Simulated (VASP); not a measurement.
# Si (C2) in VASP: single point with LDA

Aim: the single point of Si with LDA.

Program: VASP 6.6.1. These are calculated values, not measurements. Logs are shortened: lines on timing, memory, paths and dates and some standing lists are left out, and cuts for length are marked.

## 1. The cell of the first run

It takes space group C2 (No. 5, monoclinic). The conventional cell has a = 5.043 Å, b = 27.510 Å, c = 3.817 Å, α = 90.00°, β = 112.23°, γ = 90.00°. Within 3.1 Å of Si (site symmetry 1) lie 4 Si at 2.33 to 2.36 Å. Si (site symmetry 1) has 4 Si at 1.84 to 2.36 Å within 2.4 Å. Within 3.1 Å of Si (site symmetry 1) lie 4 Si at 2.33 to 2.36 Å. Within 2.4 Å of Si (site symmetry 2) lie 4 Si at 1.84 to 2.33 Å. Si (site symmetry 2) has 4 Si at 2.33 to 2.36 Å within 3.1 Å. Si (site symmetry 2) has 4 Si at 2.33 to 2.36 Å within 3.1 Å. Within 3.1 Å of Si (site symmetry 2) lie 4 Si at 2.33 to 2.36 Å. Si (site symmetry 2) has 6 Si at 2.33 to 2.98 Å within 3.1 Å.

## 2. Single point, LDA (the part above a cut slid along it)

File INCAR:

```
SYSTEM = Si
  PREC = Accurate
  ENCUT = 520
  EDIFF = 1E-6
  ISMEAR = 0
  SIGMA = 0.03
  LREAL = .False.
  LASPH = .True.
  NELM = 80
  ALGO = Normal
  ISIF = 2
  LWAVE = .False.
  LCHARG = .False.
  GGA = CA
  ISYM = 0
  NBANDS = 36
```

File KPOINTS:

```
Automatic mesh
0
Gamma
  9 7 3
  0 0 0
```

File POSCAR:

```
Si
1.0
    0.0000000000      0.0000000000     -3.8165079742
   -3.3010168595     -3.3010168595     -1.9082539871
  -11.3767823129      8.0757654534      0.9541269936
Si
12
Direct
    0.8479996791      0.5029548836      0.2787084836
    0.1873914029      0.1635631598      0.9574919312
    0.5176955410      0.3332590217      0.6181002074
    0.4903088045      0.2183366328      0.2787084836
    0.8297005283     -0.1210550910      0.9574919312
    0.1600046664      0.0486407709      0.6181002074
    0.0601570412     -0.0303570412      0.0607140823
    0.3995487650     -0.3697487650      0.7394975299
    0.7298529031     -0.2000529031      0.4001058061
    0.2781514424     -0.2483514424      0.4967028849
    0.6084555805     -0.0786555805      0.1573111611
    0.9478473043     -0.4180473043      0.8360946087
```

Potentials or basis: VASP PAW LDA potentials, release 64 (Si).

On the command line:

```console
$ cat potpaw_LDA.64/Si/POTCAR > POTCAR
$ mpirun -np 1 vasp_std > vasp.out
```

OUTCAR:

```text
SYSTEM = Si
   PREC = Accurate
   ENCUT = 520
   EDIFF = 1E-6
   ISMEAR = 0
   LREAL = .False.
   LASPH = .True.
   NELM = 80
   ISIF = 2
   GGA = CA
   ISYM = 0

 ion  position               nearest neighbor table
   1  0.848  0.503  0.279-   4 2.33   4 2.33   9 2.36  11 2.36
   2  0.187  0.164  0.957-   7 1.84   5 2.33   5 2.33  12 2.36  11 2.98
   3  0.518  0.333  0.618-   6 2.33   6 2.33   8 2.36  10 2.36
   4  0.490  0.218  0.279-   1 2.33   1 2.33  11 2.36   9 2.36
   5  0.830  0.879  0.957-   7 1.84   2 2.33   2 2.33  12 2.36  11 2.98
   6  0.160  0.049  0.618-   3 2.33   3 2.33  10 2.36   8 2.36
   7  0.060  0.970  0.061-   5 1.84   2 1.84  11 2.33  11 2.33
   8  0.400  0.630  0.739-  12 2.33  12 2.33   3 2.36   6 2.36
   9  0.730  0.800  0.400-  10 2.33  10 2.33   1 2.36   4 2.36
  10  0.278  0.752  0.497-   9 2.33   9 2.33   6 2.36   3 2.36
  11  0.608  0.921  0.157-   7 2.33   7 2.33   4 2.36   1 2.36   2 2.98   5 2.98
  12  0.948  0.582  0.836-   8 2.33   8 2.33   5 2.36   2 2.36

IMPORTANT INFORMATION: All symmetrisations will be switched off!
NOSYMM: (Re-)initialisation of all symmetry stuff for point group C_1.

----------------------------------------------------------------------------------------

                                     Primitive cell

  volume of cell :     245.0701

  direct lattice vectors                    reciprocal lattice vectors
     0.000000000  0.000000000 -3.816507974     0.050030665  0.101437813 -0.262019628
    -3.301016859 -3.301016859 -1.908253987    -0.125764904 -0.177172052  0.000000000
   -11.376782313  8.075765453  0.954126994    -0.051407148  0.051407148  0.000000000

  length of vectors
     3.816507974  5.043298315 13.984259786     0.285389178  0.217271137  0.072700686

  position of ions in fractional coordinates (direct lattice)
     0.847999679  0.502954884  0.278708484
     0.187391403  0.163563160  0.957491931
     0.517695541  0.333259022  0.618100207
     0.490308805  0.218336633  0.278708484
     0.829700528  0.878944909  0.957491931
     0.160004666  0.048640771  0.618100207
     0.060157041  0.969642959  0.060714082
     0.399548765  0.630251235  0.739497530
     0.729852903  0.799947097  0.400105806
     0.278151442  0.751648558  0.496702885
     0.608455580  0.921344420  0.157311161
     0.947847304  0.581952696  0.836094609

  ion indices of the primitive-cell ions
   primitive index   ion index
                 1           1
                 2           2
                 3           3
                 4           4
                 5           5
                 6           6
                 7           7
                 8           8
                 9           9
                10          10
                11          11
                12          12

----------------------------------------------------------------------------------------

 KPOINTS: Automatic mesh

Automatic generation of k-mesh.
 Grid dimensions read from file:
 generate k-points for:    9    7    3

 Generating k-lattice:

  Cartesian coordinates                     Fractional coordinates (reciprocal lattice)
     0.005558963  0.011270868 -0.029113292     0.111111111 -0.000000000  0.000000000
    -0.017966415 -0.025310293  0.000000000     0.000000000  0.142857143  0.000000000
    -0.017135716  0.017135716  0.000000000     0.000000000  0.000000000  0.333333333

  Length of vectors
     0.031709909  0.031038734  0.024233562

  Shift w.r.t. Gamma in fractional coordinates (k-lattice)
     0.000000000  0.000000000  0.000000000

 -----------------------------------------------------------------------------
|                                                                             |
|           W    W    AA    RRRRR   N    N  II  N    N   GGGG   !!!           |
|           W    W   A  A   R    R  NN   N  II  NN   N  G    G  !!!           |
|           W    W  A    A  R    R  N N  N  II  N N  N  G       !!!           |
|           W WW W  AAAAAA  RRRRR   N  N N  II  N  N N  G  GGG   !            |
|           WW  WW  A    A  R   R   N   NN  II  N   NN  G    G                |
|           W    W  A    A  R    R  N    N  II  N    N   GGGG   !!!           |
|                                                                             |
|     Your reciprocal lattice and k-lattice belong to different lattice       |
|     classes:                                                                |
|                                                                             |
|        The reciprocal lattice is base-centered monoclinic,                  |
|        whereas your k-lattice is triclinic.                                 |
|                                                                             |
|     Results are often still useful ...                                      |
|                                                                             |
 -----------------------------------------------------------------------------

 WARNING: IBZKPT: internal override: KBLOWUP is changed to .FALSE.
      ... skipping the blow-up phase ...

 Subroutine IBZKPT returns following result:
 ===========================================

 Found     95 irreducible k-points:

 Following reciprocal coordinates:
            Coordinates               Weight
  0.000000  0.000000  0.000000      1.000000
  0.111111 -0.000000  0.000000      2.000000
  0.222222 -0.000000  0.000000      2.000000
  0.333333  0.000000  0.000000      2.000000
  0.444444 -0.000000  0.000000      2.000000
  0.000000  0.142857 -0.000000      2.000000
[... 16 lines left out ...]
 -0.111111  0.285714 -0.000000      2.000000
  0.000000  0.428571  0.000000      2.000000
 [... further k-points ...]
   k-points           NKPTS =     95   k-points in BZ     NKDIM =     95   number of bands    NBANDS=     36
   number of dos      NEDOS =    301   number of ions     NIONS =     12
   total plane-waves  NPLWV = 120960
   dimension x,y,z NGX =    28 NGY =   40 NGZ =  108
   dimension x,y,z NGXF=    56 NGYF=   80 NGZF=  216
   ions per type =              12
   NGX,Y,Z   is equivalent  to a cutoff of  12.20, 13.19, 12.84 a.u.
   NGXF,Y,Z  is equivalent  to a cutoff of  24.39, 26.37, 25.68 a.u.
 SYSTEM =  Si
   PREC   = accura    normal or accurate (medium, high low for compatibility)
   ISTART =      0    job   : 0-new  1-cont  2-samecut
   ICHARG =      2    charge: 1-file 2-atom 10-const
   ISPIN  =      1    spin polarized calculation?
   LNONCOLLINEAR =      F non collinear calculations
   LSORBIT =      F    spin-orbit coupling
   LASPH  =      T    aspherical Exc in radial PAW
   ENCUT  =  520.0 eV  38.22 Ry    6.18 a.u.   7.10  9.38 26.00*2*pi/ulx,y,z
   NELM   =     80;   NELMIN=  2; NELMDL= -5     # of ELM steps
   EDIFF  = 0.1E-05   stopping-criterion for ELM
   LREAL  =      F    real-space projection
   EDIFFG = 0.1E-04   stopping-criterion for IOM
   NSW    =      0    number of steps for IOM
   IBRION =     -1    ionic relax: 0-MD 1-quasi-New 2-CG
   NFREE  =      0    steps in history (QN), initial steepest desc. (CG)
   ISIF   =      2    stress and relaxation
   ISYM   =      0    0-nonsym 1-usesym 2-fastsym
   POTIM  = 0.5000    time-step for ionic-motion
   TEBEG  =    0.0;   TEEND  =   0.0 temperature during run
   PSTRESS=    0.0 pullay stress
   NELECT =      48.0000    total number of electrons
   NUPDOWN=      -1.0000    fix difference up-down
   EMIN   =  10.00;   EMAX   =-10.00  energy-range for DOS
   EFERMI =   0.00;   METHOD = LEGACY
   ISMEAR =     0;   SIGMA  =   0.03  broadening in eV -4-tet -1-fermi 0-gaus
   EFERMI_NEDOS =   21; number of points for ismear=-14 and -15
   IALGO  =     38    algorithm
   IMIX   =      4    mixing-type and parameters
     AMIX     =   0.40;   BMIX     =  1.00
     AMIX_MAG =   1.60;   BMIX_MAG =  1.00
  volume/ion in A,a.u.               =      20.42       137.82
  Fermi-wavevector in a.u.,A,eV,Ry     =   0.950733  1.796624 12.298207  0.903893
  Thomas-Fermi vector in A             =   2.079137
   LORBIT       =      0    0 simple, 1 ext, 2 COOP (PROOUT), +10 PAW based schemes
   GGA     = CA    functional components
   LHFCALC =     F    Hartree Fock is set to
   AEXX    =    0.0000 exact exchange contribution
   IVDW    =     0    specifies the selected vdW correction
   LEPSILON=     F    determine dielectric tensor
   LRPA    =     F    only Hartree local field effects (RPA)
 non-spin polarized calculation
 Gauss-broadening in eV      SIGMA  =   0.03
  energy-cutoff  :      520.00
  volume of cell :      245.07
 maximum number of plane-waves:      6620
   NGX = 15   NGY = 19   NGZ = 51

 number of electron      47.9999999 magnetization

 Free energy of the ion-electron system (eV)
  ---------------------------------------------------
  ext. energy  EPLUGINS =         0.00000000
  ---------------------------------------------------
  free energy    TOTEN  =       -64.11232957 eV

  energy without entropy =      -64.11128299  energy(sigma->0) =      -64.11180628

 E-fermi :   5.9372     XC(G=0):  -9.4062

 val. band max:        5.9293931190   @ k =  -0.2222   0.4286   0.3333
 cond. band min:       5.9513469442   @ k =   0.1111  -0.1429   0.3333
 fundamental gap:      0.0219538252
 Fermi energy:         5.9372213399

 k-point     1 :       0.0000    0.0000    0.0000
  band No.  band energies     occupation
      1      -7.7928      2.00000
      2      -6.2368      2.00000
      3      -5.8691      2.00000
      4      -4.2749      2.00000
      5      -3.7406      2.00000
      6      -2.0143      2.00000
[... 28 lines left out ...]
     35       8.0486      0.00000
     36       8.6033      0.00000

 k-point     2 :       0.1111   -0.0000    0.0000
  band No.  band energies     occupation
      1      -7.6831      2.00000
      2      -6.1214      2.00000
      3      -5.7465      2.00000
      4      -4.1890      2.00000
      5      -3.6102      2.00000
      6      -1.9905      2.00000
[... 28 lines left out ...]
     35       8.7110      0.00000
     36       8.7611      0.00000

 k-point     3 :       0.2222   -0.0000    0.0000
  band No.  band energies     occupation
      1      -7.3638      2.00000
      2      -5.7824      2.00000
      3      -5.3943      2.00000
      4      -3.9256      2.00000
      5      -3.2599      2.00000
      6      -2.0276      2.00000
[... 28 lines left out ...]
     35       9.7478      0.00000
     36       9.8325      0.00000
[... 742 lines left out ...]
 k-point    23 :      -0.1111    0.2857   -0.0000
  band No.  band energies     occupation
      1      -7.4967      2.00000
      2      -5.5713      2.00000
      3      -5.0993      2.00000
      4      -4.2580      2.00000
      5      -3.7764      2.00000
      6      -3.3080      2.00000
[... 28 lines left out ...]
     35       9.3257      0.00000
     36       9.5625      0.00000

 k-point    24 :       0.0000    0.4286    0.0000
  band No.  band energies     occupation
      1      -7.5429      2.00000
      2      -5.3997      2.00000
      3      -4.9149      2.00000
      4      -4.3497      2.00000
      5      -4.2542      2.00000
      6      -3.7271      2.00000
[... 28 lines left out ...]
     35       9.6355      0.00000
     36       9.9064      0.00000

 [... further k-points ...]

------------------------ aborting loop because EDIFF is reached ----------------------------------------

  FORCE on cell =-STRESS in cart. coord.  units (eV):
  Direction    XX          YY          ZZ          XY          YZ          ZX
  --------------------------------------------------------------------------------------
  -------------------------------------------------------------------------------------
  Total       16.3368340     16.3387524     11.2819415     -9.6864766      3.9655535      3.9662390
  in kB      106.8041362    106.8166780     73.7571317    -63.3265766     25.9253119     25.9297933
  external PRESSURE =      95.7926486 kB  Pullay stress =       0.0000000 kB

 VOLUME and BASIS-vectors are now :
 -----------------------------------------------------------------------------
  energy-cutoff  :      520.00
  volume of cell :      245.07
      direct lattice vectors                 reciprocal lattice vectors
     0.000000000  0.000000000 -3.816507974     0.050030665  0.101437813 -0.262019628
    -3.301016859 -3.301016859 -1.908253987    -0.125764904 -0.177172052  0.000000000
   -11.376782313  8.075765453  0.954126994    -0.051407148  0.051407148  0.000000000

 POSITION                                       TOTAL-FORCE (eV/Angst)
 -----------------------------------------------------------------------------------
     -4.83107      0.59052     -3.93024        -0.082200      0.009656     -0.242585
    -11.43310      7.19256     -0.11373         3.366689    -10.087105     -5.576735
     -8.13209      3.89154     -2.02199         0.003324      0.006060     -0.052598
     -3.89154      1.53005     -2.02199        -0.009685      0.082036      0.242542
    -13.79459      4.83107     -3.93024        10.087291     -3.366622      5.576577
     -7.19256      4.83107     -0.11373        -0.006026     -0.003158      0.052726
     -3.89154     -2.71050     -2.02199       -12.160547     12.160690     -0.000054
    -10.49357      3.89154     -2.02199        -0.089893      0.089701     -0.000052
     -7.19256      0.59052     -3.93024         0.034033     -0.034074     -0.000254
     -8.13209      1.53005     -2.02199         0.002672     -0.002839      0.000186
     -4.83107     -1.77097     -3.93024        -0.747765      0.747888      0.000190
    -11.43310      4.83107     -3.93024        -0.397893      0.397767      0.000058
 -----------------------------------------------------------------------------------
    total drift:                               -0.000174      0.000221      0.000165

  FREE ENERGIE OF THE ION-ELECTRON SYSTEM (eV)
  ---------------------------------------------------
  free  energy   TOTEN  =       -64.1123295690 eV

  energy  without entropy=      -64.1112829904  energy(sigma->0) =      -64.11180628
```

Run time: 20 min. Hardware: 1 thread of Intel Xeon 8259CL, shared host; peak memory 0.63 GiB.

Results:

| Item | Value |
| --- | --- |
| Free energy | -64.1123 eV |
| Pressure | 9.6 GPa |
| Largest force | 17.198 eV/Å |
| Band gap on the k mesh | zero (bands 24 and 25 overlap by 0.35 eV) |

Forces on the atoms (eV/Å):
```
Si   -0.082   0.010  -0.243
Si    3.367 -10.087  -5.577
Si    0.003   0.006  -0.053
Si   -0.010   0.082   0.243
Si   10.087  -3.367   5.577
Si   -0.006  -0.003   0.053
Si  -12.161  12.161   0.000
Si   -0.090   0.090   0.000
Si    0.034  -0.034   0.000
Si    0.003  -0.003   0.000
Si   -0.748   0.748   0.000
Si   -0.398   0.398   0.000
```

Caveat: the cell differs from its parent crystal (the part above a cut slid along it); the cell stands under pressure; semilocal functionals underestimate gaps, and a narrow one can read as zero; forces of over 1 eV/Å act on the atoms, so gaps and moduli don't describe the material at rest.

The gap in the log of VASP goes by the Fermi energy; the results here count the filled bands.